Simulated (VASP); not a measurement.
# AlN (P6_3mc) in VASP: single point with r2SCAN

Aim: the single point of AlN with r2SCAN.

All numbers are computed with VASP 6.6.1; they aren't measurements. Logs are shortened: lines on timing, memory, paths and dates and some standing lists are left out, and cuts for length are marked.

### Step 1. The cell of the first run

Symmetry: P6_3mc, No. 186, hexagonal system. The conventional cell has a = 3.235 Å, b = 3.235 Å, c = 4.850 Å, α = 90.00°, β = 90.00°, γ = 120.00°. Al (site symmetry 3m) has 4 N at 1.91 to 1.94 Å within 2.5 Å. N (site symmetry 3m) has 4 Al at 1.91 to 1.94 Å within 2.5 Å.

### Step 2. Single point, r2SCAN

POSCAR reads:

```
AlN
1.0
    3.2352006011      0.0000000000      0.0000000000
   -1.6176003005      2.8017659069      0.0000000000
    0.0000000000      0.0000000000      4.8496501244
Al N
2 2
Direct
    0.3333333333      0.6666666667     -0.0041950404
    0.6666666667      0.3333333333      0.4958049596
    0.3333333333      0.6666666667      0.3891950404
    0.6666666667      0.3333333333      0.8891950404
```

INCAR.step1 reads:

```
SYSTEM = AlN
PREC     = Accurate       ! precision mode
ENCUT    = 660            ! plane-wave cutoff, eV
ISMEAR   = 0              ! smearing method
SIGMA    = 0.02           ! smearing width, eV
LREAL    = .FALSE.        ! projectors in reciprocal space
LASPH    = .TRUE.         ! aspherical terms in the spheres
NELM     = 120            ! most SCF steps
NBANDS   = 16             ! bands
GGA      = PE             ! functional
ALGO     = Normal         ! electronic algorithm
EDIFF    = 1E-5           ! SCF threshold, eV
LWAVE    = .TRUE.         ! write WAVECAR
LCHARG   = .FALSE.        ! write CHGCAR
GGA_COMPAT= .FALSE.
```

INCAR.step2 reads:

```
SYSTEM = AlN
PREC     = Accurate       ! precision mode
ENCUT    = 660            ! plane-wave cutoff, eV
EDIFF    = 1E-6           ! SCF threshold, eV
ISMEAR   = 0              ! smearing method
SIGMA    = 0.02           ! smearing width, eV
LREAL    = .FALSE.        ! projectors in reciprocal space
LASPH    = .TRUE.         ! aspherical terms in the spheres
NELM     = 120            ! most SCF steps
ALGO     = Normal         ! electronic algorithm
ISIF     = 2              ! what is computed and relaxed
LWAVE    = .FALSE.        ! write WAVECAR
LCHARG   = .FALSE.        ! write CHGCAR
METAGGA  = R2SCAN         ! meta-GGA
LMIXTAU  = .TRUE.       
NBANDS   = 16             ! bands
ISTART   = 1            
GGA_COMPAT= .FALSE.
```

KPOINTS reads:

```
regular mesh
0
G
  9 9 6
  0 0 0
```

Potentials or basis: VASP PAW PBE potentials, release 64 (Al, N).

The run is started by

```bash
> cat potpaw_PBE.64/Al/POTCAR potpaw_PBE.64/N/POTCAR > POTCAR
> cp INCAR.step1 INCAR
> mpirun -np 1 vasp_std > vasp.out
> cp INCAR.step2 INCAR
> mpirun -np 1 vasp_std > vasp.out
```

OUTCAR:

```text
SYSTEM = AlN
   PREC = Accurate
   ENCUT = 660
   EDIFF = 1E-6
   ISMEAR = 0
   LREAL = .FALSE.
   LASPH = .TRUE.
   NELM = 120
   ISIF = 2
   METAGGA = R2SCAN
   ISTART = 1

 ion  position               nearest neighbor table
   1  0.333  0.667  0.996-   3 1.91   4 1.94   4 1.94   4 1.94   2 3.06   2 3.06   2 3.06   2 3.06
                             2 3.06   2 3.06
   2  0.667  0.333  0.496-   4 1.91   3 1.94   3 1.94   3 1.94   1 3.06   1 3.06   1 3.06   1 3.06
                             1 3.06   1 3.06
   3  0.333  0.667  0.389-   1 1.91   2 1.94   2 1.94   2 1.94
   4  0.667  0.333  0.889-   2 1.91   1 1.94   1 1.94   1 1.94

  LATTYP: Found a hexagonal cell.
 ALAT       =     3.2352006011
 C/A-ratio  =     1.4990260952

  Lattice vectors:

 A1 = (   3.2352006011,   0.0000000000,   0.0000000000)
 A2 = (  -1.6176003005,   2.8017659069,   0.0000000000)
 A3 = (   0.0000000000,   0.0000000000,   4.8496501244)

Analysis of symmetry for initial positions (statically):
=====================================================================
 Subroutine PRICEL returns:
 Original cell was already a primitive cell.

 Routine SETGRP: Setting up the symmetry group for a
 hexagonal supercell.

 Subroutine GETGRP returns: Found 12 space group operations
 (whereof  6 operations were pure point group operations)
 out of a pool of 24 trial point group operations.

The static configuration has the point symmetry C_3v.
 The point group associated with its full space group is C_6v.

Analysis of symmetry for dynamics (positions and initial velocities):
=====================================================================
 Subroutine PRICEL returns:
 Original cell was already a primitive cell.

 Routine SETGRP: Setting up the symmetry group for a
 hexagonal supercell.

 Subroutine GETGRP returns: Found 12 space group operations
 (whereof  6 operations were pure point group operations)
 out of a pool of 24 trial point group operations.

The dynamic configuration has the point symmetry C_3v.
 The point group associated with its full space group is C_6v.

 Subroutine INISYM returns: Found 12 space group operations
 (whereof  6 operations are pure point group operations),
 and found     1 'primitive' translations

----------------------------------------------------------------------------------------

                                     Primitive cell

  volume of cell :      43.9586

[... 88 lines left out ...]
   LSORBIT =      F    spin-orbit coupling
   LASPH  =      T    aspherical Exc in radial PAW
   ENCUT  =  660.0 eV  48.51 Ry    6.96 a.u.   6.78  6.78 10.16*2*pi/ulx,y,z
   NELM   =    120;   NELMIN=  2; NELMDL=  0     # of ELM steps
   EDIFF  = 0.1E-05   stopping-criterion for ELM
   LREAL  =      F    real-space projection
   EDIFFG = 0.1E-04   stopping-criterion for IOM
   NSW    =      0    number of steps for IOM
   IBRION =     -1    ionic relax: 0-MD 1-quasi-New 2-CG
   NFREE  =      0    steps in history (QN), initial steepest desc. (CG)
   ISIF   =      2    stress and relaxation
   ISYM   =      2    0-nonsym 1-usesym 2-fastsym
   POTIM  = 0.5000    time-step for ionic-motion
   TEBEG  =    0.0;   TEEND  =   0.0 temperature during run
   PSTRESS=    0.0 pullay stress
   NELECT =      16.0000    total number of electrons
   NUPDOWN=      -1.0000    fix difference up-down
   EMIN   =  10.00;   EMAX   =-10.00  energy-range for DOS
   EFERMI =   0.00;   METHOD = LEGACY
   ISMEAR =     0;   SIGMA  =   0.02  broadening in eV -4-tet -1-fermi 0-gaus
   EFERMI_NEDOS =   21; number of points for ismear=-14 and -15
   IALGO  =     38    algorithm
   IMIX   =      4    mixing-type and parameters
     AMIX     =   0.40;   BMIX     =  1.00
     AMIX_MAG =   1.60;   BMIX_MAG =  1.00
  volume/ion in A,a.u.               =      10.99        74.16
  Fermi-wavevector in a.u.,A,eV,Ry     =   1.168872  2.208848 18.589124  1.366262
  Thomas-Fermi vector in A             =   2.305353
   LORBIT       =      0    0 simple, 1 ext, 2 COOP (PROOUT), +10 PAW based schemes
   METAGGA = R2SCAN    functional components
   LHFCALC =     F    Hartree Fock is set to
   AEXX    =    0.0000 exact exchange contribution
   IVDW    =     0    specifies the selected vdW correction
   LEPSILON=     F    determine dielectric tensor
   LRPA    =     F    only Hartree local field effects (RPA)
 non-spin polarized calculation
 Gauss-broadening in eV      SIGMA  =   0.02
  energy-cutoff  :      660.00
  volume of cell :       43.96
 maximum number of plane-waves:      1725
 NGX is ok and might be reduce to    28

 number of electron      15.9999999 magnetization

 Free energy of the ion-electron system (eV)
  ---------------------------------------------------
  ext. energy  EPLUGINS =         0.00000000
  ---------------------------------------------------
  free energy    TOTEN  =       -38.25396785 eV

  energy without entropy =      -38.25396785  energy(sigma->0) =      -38.25396785

 E-fermi :   5.9046     XC(G=0): -11.1750

 val. band max:        5.7763481020   @ k =   0.0000   0.0000   0.0000
 cond. band min:       9.8304340333   @ k =   0.0000   0.0000   0.0000
 fundamental gap:      4.0540859313
 Fermi energy:         5.9046419548

 k-point     1 :       0.0000    0.0000    0.0000
  band No.  band energies     occupation
      1     -10.2475      2.00000
      2      -8.0129      2.00000
      3      -0.1849      2.00000
      4       4.2439      2.00000
      5       4.2439      2.00000
      6       5.0986      2.00000
[... 433 lines left out ...]
      3       0.7799      2.00000
      4       1.2859      2.00000
      5       1.2859      2.00000
      6       3.0058      2.00000
[... 8 lines left out ...]
     15      18.7775      0.00000
     16      20.5000      0.00000

 [... further k-points ...]
[... 5 lines left out ...]
  --------------------------------------------------------------------------------------
  -------------------------------------------------------------------------------------
  Total       -4.7567881     -4.7567881     -0.0718380     -0.0000000      0.0000000     -0.0000000
  in kB     -173.3727839   -173.3727839     -2.6183124     -0.0000000      0.0000000     -0.0000000
  external PRESSURE =    -116.4546267 kB  Pullay stress =       0.0000000 kB

 VOLUME and BASIS-vectors are now :
 -----------------------------------------------------------------------------
  energy-cutoff  :      660.00
  volume of cell :       43.96
      direct lattice vectors                 reciprocal lattice vectors
     3.235200601  0.000000000  0.000000000     0.309099844  0.178458878  0.000000000
    -1.617600300  2.801765907  0.000000000     0.000000000  0.356917756  0.000000000
     0.000000000  0.000000000  4.849650124     0.000000000  0.000000000  0.206200442

 POSITION                                       TOTAL-FORCE (eV/Angst)
 -----------------------------------------------------------------------------------
     -0.00000      1.86784      4.82931        -0.000000      0.000000     -0.001491
      1.61760      0.93392      2.40448         0.000000      0.000000     -0.001491
     -0.00000      1.86784      1.88746         0.000000     -0.000000      0.001491
      1.61760      0.93392      4.31228        -0.000000      0.000000      0.001491
 -----------------------------------------------------------------------------------
    total drift:                               -0.000000      0.000000      0.005937

  FREE ENERGIE OF THE ION-ELECTRON SYSTEM (eV)
  ---------------------------------------------------
  free  energy   TOTEN  =       -38.2539678481 eV

  energy  without entropy=      -38.2539678481  energy(sigma->0) =      -38.25396785
```

Run time: 2.9 min. Hardware: 1 thread of Intel Xeon 8481C, shared host; peak memory 0.2 GiB.

Results:

```
Free energy            : -38.2540 eV
Pressure               : -11.6 GPa
Band gap on the k mesh : 4.05 eV
```

Caveat: the stress differs along the axes, from -17 to -0 GPa; the PAW data sets were made with another functional, which shifts forces and pressure a little. A k mesh can miss the band edges.
